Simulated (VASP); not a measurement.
# Co: single point with PBE

The system is Co.

```
Co
1.0
     2.50321    0.00000    0.00000
    -1.25161    2.16785    0.00000
     0.00000    0.00000    4.06285
Co
2
Direct
  0.33333 0.66667 0.25000
  0.66667 0.33333 0.75000
```

```json
{
  "Program": "VASP 6.6.1",
  "Task": "single point",
  "Functional": "PBE",
  "Potentials or basis": "VASP PAW PBE potentials, release 64 (Co)",
  "Cutoff": "600 eV",
  "k mesh": "4 × 4 × 2",
  "Occupations": "gaussian, width 0.1 eV",
  "Spin": "non-collinear spin, typed start",
  "Starting moments": "[[0.0, 0.0, 1.8], [0.0, 0.0, 1.8]] μB",
  "Dipole correction": "no",
  "Further INCAR settings": "ALGO = Normal; EDIFF = 1e-06; NBANDS = 30"
}
```

```json
{"Pressure": "-2.3 GPa", "Band gap on the k mesh": "zero (bands 18 and 19 overlap by 2.16 eV)", "Net moment": "3.37 μB per cell", "Valence electrons inside the program's atomic spheres": "Co 8.25"}
```

Stress tensor (GPa, compression positive):
```
-3.55  0.00  0.00
 0.00 -3.55  0.00
 0.00  0.00  0.13
```

Levels at points of the mesh, in eV from the Fermi level:
```
           k point  band 14  band 15  band 16  band 17  band 18  band 19  band 20  band 21  band 22  band 23
(0.00, 0.00, 0.00)    -0.83    -0.79    -0.79    -0.53    -0.53    -0.15    -0.14    -0.09    -0.09     1.09
(0.50, 0.00, 0.00)    -0.71    -0.57    -0.57    -0.49     1.21     1.24     1.34     1.37     2.58     3.22
(0.00, 0.00, 0.50)    -1.10    -1.10    -1.10    -0.94    -0.94    -0.94    -0.94     0.76     0.76     0.76
(0.50, 0.00, 0.50)    -0.62     0.01     0.01     0.34     0.34     1.31     1.31     1.55     1.55     2.22
```

Moments on the atoms (μB; x, y, z):
```
Co  0.00 0.00 1.70
Co  0.00 0.00 1.70
```

Run time: 62 s on 1 thread of Intel Xeon 8481C (shared host), peak memory 0.2 GiB.

Caveat: the k points lie up to 0.77 Å⁻¹ apart, too coarse for converged energies and pressures of a metal.
